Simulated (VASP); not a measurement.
# Zn (Fm-3m) in VASP: single point with PBEsol

Aim: the single point of Zn with PBEsol.

All numbers are computed with VASP 6.6.1; they aren't measurements. Logs are shortened: lines on timing, memory, paths and dates and some standing lists are left out, and cuts for length are marked.

**1. The cell of the first run**

It takes space group Fm-3m (No. 225, cubic). The conventional cell has a = 3.838 Å, b = 3.838 Å, c = 3.838 Å, α = 90.00°, β = 90.00°, γ = 90.00°. Within 3.6 Å of Zn (site symmetry m-3m) lie 12 Zn at 2.71 Å.

This isn't the form of Zn at room conditions, which is hcp.

**2. Single point, PBEsol**

Input file INCAR:

```
SYSTEM = Zn
ALGO = Normal
EDIFF = 1E-6
ENCUT = 500
GGA = PS
GGA_COMPAT = .FALSE.
ISIF = 2
ISMEAR = 0
LASPH = .TRUE.
LCHARG = .FALSE.
LREAL = .FALSE.
LWAVE = .FALSE.
NBANDS = 12
NELM = 120
PREC = Accurate
SIGMA = 0.1
```

Input file KPOINTS:

```
k-points
0
G
  18 18 18
  0 0 0
```

Input file POSCAR:

```
Zn
1.0
    0.0000000000      1.9192176149      1.9192176149
    1.9192176149      0.0000000000      1.9192176149
    1.9192176149      1.9192176149      0.0000000000
Zn
1
Direct
    0.0000000000      0.0000000000      0.0000000000
```

Potentials or basis: VASP PAW PBE potentials, release 64 (Zn).

The run is started by

```sh
$ cat potpaw_PBE.64/Zn/POTCAR > POTCAR
$ mpirun -np 1 vasp_std > vasp.out
```

OUTCAR:

```text
SYSTEM = Zn
   EDIFF = 1E-6
   ENCUT = 500
   GGA = PS
   ISIF = 2
   ISMEAR = 0
   LASPH = .TRUE.
   LREAL = .FALSE.
   NELM = 120
   PREC = Accurate

 ion  position               nearest neighbor table
   1  0.000  0.000  0.000-

  LATTYP: Found a face centered cubic cell.
 ALAT       =     3.8384352298

  Lattice vectors:

 A1 = (   0.0000000000,   1.9192176149,   1.9192176149)
 A2 = (   1.9192176149,   0.0000000000,   1.9192176149)
 A3 = (   1.9192176149,   1.9192176149,   0.0000000000)

Analysis of symmetry for initial positions (statically):
=====================================================================
 Subroutine PRICEL returns:
 Original cell was already a primitive cell.

 Routine SETGRP: Setting up the symmetry group for a
 face centered cubic supercell.

 Subroutine GETGRP returns: Found 48 space group operations
 (whereof 48 operations were pure point group operations)
 out of a pool of 48 trial point group operations.

The static configuration has the point symmetry O_h .

Analysis of symmetry for dynamics (positions and initial velocities):
=====================================================================
 Subroutine PRICEL returns:
 Original cell was already a primitive cell.

 Routine SETGRP: Setting up the symmetry group for a
 face centered cubic supercell.

 Subroutine GETGRP returns: Found 48 space group operations
 (whereof 48 operations were pure point group operations)
 out of a pool of 48 trial point group operations.

The dynamic configuration has the point symmetry O_h .

 Subroutine INISYM returns: Found 48 space group operations
 (whereof 48 operations are pure point group operations),
 and found     1 'primitive' translations

----------------------------------------------------------------------------------------

                                     Primitive cell

  volume of cell :      14.1385

  direct lattice vectors                    reciprocal lattice vectors
     0.000000000  1.919217615  1.919217615    -0.260522828  0.260522828  0.260522828
     1.919217615  0.000000000  1.919217615     0.260522828 -0.260522828  0.260522828
     1.919217615  1.919217615  0.000000000     0.260522828  0.260522828 -0.260522828

  length of vectors
     2.714183580  2.714183580  2.714183580     0.451238774  0.451238774  0.451238774

  position of ions in fractional coordinates (direct lattice)
     0.000000000  0.000000000  0.000000000

  ion indices of the primitive-cell ions
   primitive index   ion index
                 1           1

----------------------------------------------------------------------------------------

 KPOINTS: k-points

Automatic generation of k-mesh.
 Grid dimensions read from file:
 generate k-points for:   18   18   18

 Generating k-lattice:

  Cartesian coordinates                     Fractional coordinates (reciprocal lattice)
    -0.014473490  0.014473490  0.014473490     0.055555556  0.000000000  0.000000000
     0.014473490 -0.014473490  0.014473490     0.000000000  0.055555556  0.000000000
     0.014473490  0.014473490 -0.014473490     0.000000000  0.000000000  0.055555556

  Length of vectors
     0.025068821  0.025068821  0.025068821

  Shift w.r.t. Gamma in fractional coordinates (k-lattice)
     0.000000000  0.000000000  0.000000000

 Subroutine IBZKPT returns following result:
 ===========================================

 Found    195 irreducible k-points:

 Following reciprocal coordinates:
            Coordinates               Weight
  0.000000  0.000000  0.000000      1.000000
  0.055556  0.000000  0.000000      8.000000
  0.111111  0.000000  0.000000      8.000000
  0.166667  0.000000  0.000000      8.000000
  0.222222  0.000000  0.000000      8.000000
  0.277778  0.000000  0.000000      8.000000
[... 16 lines left out ...]
 -0.277778  0.055556  0.000000     24.000000
 -0.222222  0.055556  0.000000     24.000000
 [... further k-points ...]
   k-points           NKPTS =    195   k-points in BZ     NKDIM =    195   number of bands    NBANDS=     12
   number of dos      NEDOS =    301   number of ions     NIONS =      1
   total plane-waves  NPLWV =   8000
   dimension x,y,z NGX =    20 NGY =   20 NGZ =   20
   dimension x,y,z NGXF=    40 NGYF=   40 NGZF=   40
   ions per type =               1
   NGX,Y,Z   is equivalent  to a cutoff of  12.25, 12.25, 12.25 a.u.
   NGXF,Y,Z  is equivalent  to a cutoff of  24.50, 24.50, 24.50 a.u.
 SYSTEM =  Zn
   PREC   = accura    normal or accurate (medium, high low for compatibility)
   ISTART =      0    job   : 0-new  1-cont  2-samecut
   ICHARG =      2    charge: 1-file 2-atom 10-const
   ISPIN  =      1    spin polarized calculation?
   LNONCOLLINEAR =      F non collinear calculations
   LSORBIT =      F    spin-orbit coupling
   LASPH  =      T    aspherical Exc in radial PAW
   ENCUT  =  500.0 eV  36.75 Ry    6.06 a.u.   4.95  4.95  4.95*2*pi/ulx,y,z
   NELM   =    120;   NELMIN=  2; NELMDL= -5     # of ELM steps
   EDIFF  = 0.1E-05   stopping-criterion for ELM
   LREAL  =      F    real-space projection
   EDIFFG = 0.1E-04   stopping-criterion for IOM
   NSW    =      0    number of steps for IOM
   IBRION =     -1    ionic relax: 0-MD 1-quasi-New 2-CG
   NFREE  =      0    steps in history (QN), initial steepest desc. (CG)
   ISIF   =      2    stress and relaxation
   ISYM   =      2    0-nonsym 1-usesym 2-fastsym
   POTIM  = 0.5000    time-step for ionic-motion
   TEBEG  =    0.0;   TEEND  =   0.0 temperature during run
   PSTRESS=    0.0 pullay stress
   NELECT =      12.0000    total number of electrons
   NUPDOWN=      -1.0000    fix difference up-down
   EMIN   =  10.00;   EMAX   =-10.00  energy-range for DOS
   EFERMI =   0.00;   METHOD = LEGACY
   ISMEAR =     0;   SIGMA  =   0.10  broadening in eV -4-tet -1-fermi 0-gaus
   EFERMI_NEDOS =   21; number of points for ismear=-14 and -15
   IALGO  =     38    algorithm
   IMIX   =      4    mixing-type and parameters
     AMIX     =   0.40;   BMIX     =  1.00
     AMIX_MAG =   1.60;   BMIX_MAG =  1.00
  volume/ion in A,a.u.               =      14.14        95.41
  Fermi-wavevector in a.u.,A,eV,Ry     =   1.550010  2.929093 32.688398  2.402529
  Thomas-Fermi vector in A             =   2.654734
   LORBIT       =      0    0 simple, 1 ext, 2 COOP (PROOUT), +10 PAW based schemes
   GGA     = PS    functional components
   LHFCALC =     F    Hartree Fock is set to
   AEXX    =    0.0000 exact exchange contribution
   IVDW    =     0    specifies the selected vdW correction
   LEPSILON=     F    determine dielectric tensor
   LRPA    =     F    only Hartree local field effects (RPA)
 non-spin polarized calculation
 Gauss-broadening in eV      SIGMA  =   0.10
  energy-cutoff  :      500.00
  volume of cell :       14.14
 maximum number of plane-waves:       370
   NGX =  9   NGY =  9   NGZ =  9

 number of electron      12.0000011 magnetization

 Free energy of the ion-electron system (eV)
  ---------------------------------------------------
  ext. energy  EPLUGINS =         0.00000000
  ---------------------------------------------------
  free energy    TOTEN  =        -1.56016406 eV

  energy without entropy =       -1.55848355  energy(sigma->0) =       -1.55932380

 E-fermi :   3.3600     XC(G=0): -12.1008

 val. band max:        3.3395705450   @ k =  -0.4444   0.2222   0.0000
 cond. band min:       3.3880911076   @ k =  -0.3889   0.3889   0.0556
 fundamental gap:      0.0485205626
 Fermi energy:         3.3599719841

 k-point     1 :       0.0000    0.0000    0.0000
  band No.  band energies     occupation
      1      -7.5222      2.00000
      2      -4.3592      2.00000
      3      -4.3592      2.00000
      4      -4.3592      2.00000
      5      -3.9215      2.00000
      6      -3.9215      2.00000
      7      22.6671      0.00000
      8      22.6671      0.00000
      9      22.6671      0.00000
     10      22.8789      0.00000
     11      25.3561      0.00000
     12      25.3561      0.00000

 k-point     2 :       0.0556    0.0000    0.0000
  band No.  band energies     occupation
      1      -7.4242      2.00000
      2      -4.3686      2.00000
      3      -4.3469      2.00000
      4      -4.3469      2.00000
      5      -3.9252      2.00000
      6      -3.9252      2.00000
      7      20.7351      0.00000
      8      22.3183      0.00000
      9      22.3183      0.00000
     10      22.7908      0.00000
     11      25.8729      0.00000
     12      25.8729      0.00000

 k-point     3 :       0.1111    0.0000    0.0000
  band No.  band energies     occupation
      1      -7.1343      2.00000
      2      -4.3909      2.00000
      3      -4.3152      2.00000
      4      -4.3152      2.00000
      5      -3.9320      2.00000
      6      -3.9320      2.00000
      7      17.8930      0.00000
      8      21.6596      0.00000
      9      21.6596      0.00000
     10      22.6951      0.00000
     11      27.0330      0.00000
     12      27.0330      0.00000

 k-point     4 :       0.1667    0.0000    0.0000
  band No.  band energies     occupation
      1      -6.6696      2.00000
      2      -4.4046      2.00000
      3      -4.2802      2.00000
      4      -4.2802      2.00000
      5      -3.9280      2.00000
      6      -3.9280      2.00000
      7      15.0808      0.00000
      8      21.0186      0.00000
      9      21.0186      0.00000
     10      22.5364      0.00000
     11      28.0001      0.00000
     12      28.3080      0.00000

 k-point     5 :       0.2222    0.0000    0.0000
  band No.  band energies     occupation
      1      -6.0848      2.00000
      2      -4.3489      2.00000
      3      -4.2649      2.00000
      4      -4.2649      2.00000
      5      -3.8936      2.00000
      6      -3.8936      2.00000
      7      12.3877      0.00000
      8      20.4823      0.00000
      9      20.4823      0.00000
     10      22.3182      0.00000
     11      26.9098      0.00000
     12      26.9098      0.00000
[... 228 lines left out ...]
      1      -5.1898      2.00000
      2      -4.3544      2.00000
      3      -4.3288      2.00000
      4      -3.6936      2.00000
      5      -3.6793      2.00000
      6      -1.5401      2.00000
      7       4.6572      0.00000
      8      17.7863      0.00000
      9      19.8521      0.00000
     10      21.2331      0.00000
     11      23.4965      0.00000
     12      24.9028      0.00000

 k-point    22 :      -0.3333    0.0556    0.0000
  band No.  band energies     occupation
      1      -5.2169      2.00000
      2      -4.3250      2.00000
      3      -4.3017      2.00000
      4      -3.7880      2.00000
      5      -3.7615      2.00000
      6      -2.7566      2.00000
      7       6.7843      0.00000
      8      17.7083      0.00000
      9      20.5044      0.00000
     10      21.7697      0.00000
     11      23.7052      0.00000
     12      25.1517      0.00000

 k-point    23 :      -0.2778    0.0556    0.0000
  band No.  band energies     occupation
      1      -5.3732      2.00000
      2      -4.2984      2.00000
      3      -4.2700      2.00000
      4      -4.0244      2.00000
      5      -3.8534      2.00000
      6      -3.5324      2.00000
      7       9.1070      0.00000
      8      17.8099      0.00000
      9      21.1520      0.00000
     10      22.3479      0.00000
     11      24.2828      0.00000
     12      25.4908      0.00000

 k-point    24 :      -0.2222    0.0556    0.0000
  band No.  band energies     occupation
      1      -5.8135      2.00000
      2      -4.3615      2.00000
      3      -4.2483      2.00000
      4      -4.2387      2.00000
      5      -3.9324      2.00000
      6      -3.7696      2.00000
      7      11.5987      0.00000
      8      18.0857      0.00000
      9      21.7555      0.00000
     10      22.8641      0.00000
     11      25.2460      0.00000
     12      25.9553      0.00000

 [... further k-points ...]

------------------------ aborting loop because EDIFF is reached ----------------------------------------

  FORCE on cell =-STRESS in cart. coord.  units (eV):
  Direction    XX          YY          ZZ          XY          YZ          ZX
  --------------------------------------------------------------------------------------
  -------------------------------------------------------------------------------------
  Total        0.0349964      0.0349964      0.0349964      0.0000000      0.0000000     -0.0000000
  in kB        3.9658033      3.9658033      3.9658033      0.0000000      0.0000000     -0.0000000
  external PRESSURE =       3.9658033 kB  Pullay stress =       0.0000000 kB

 VOLUME and BASIS-vectors are now :
 -----------------------------------------------------------------------------
  energy-cutoff  :      500.00
  volume of cell :       14.14
      direct lattice vectors                 reciprocal lattice vectors
     0.000000000  1.919217615  1.919217615    -0.260522828  0.260522828  0.260522828
     1.919217615  0.000000000  1.919217615     0.260522828 -0.260522828  0.260522828
     1.919217615  1.919217615  0.000000000     0.260522828  0.260522828 -0.260522828

 POSITION                                       TOTAL-FORCE (eV/Angst)
 -----------------------------------------------------------------------------------
      0.00000      0.00000      0.00000         0.000000      0.000000      0.000000
 -----------------------------------------------------------------------------------
    total drift:                                0.000000      0.000000      0.000000

  FREE ENERGIE OF THE ION-ELECTRON SYSTEM (eV)
  ---------------------------------------------------
  free  energy   TOTEN  =        -1.5601640623 eV

  energy  without entropy=       -1.5584835461  energy(sigma->0) =       -1.55932380
```

Wall time 19 s (1 thread of Intel Xeon 8481C, shared host); peak memory 0.15 GiB.

What came out:

| Quantity | Value |
| --- | --- |
| Free energy | -1.5602 eV |
| Pressure | 0.4 GPa |
| Band gap on the k mesh | zero (bands 6 and 7 overlap by 2.99 eV) |

Caveat: the PAW data sets were made with another functional, which shifts forces and pressure a little.

The gap in the log of VASP goes by the Fermi energy; the results here count the filled bands.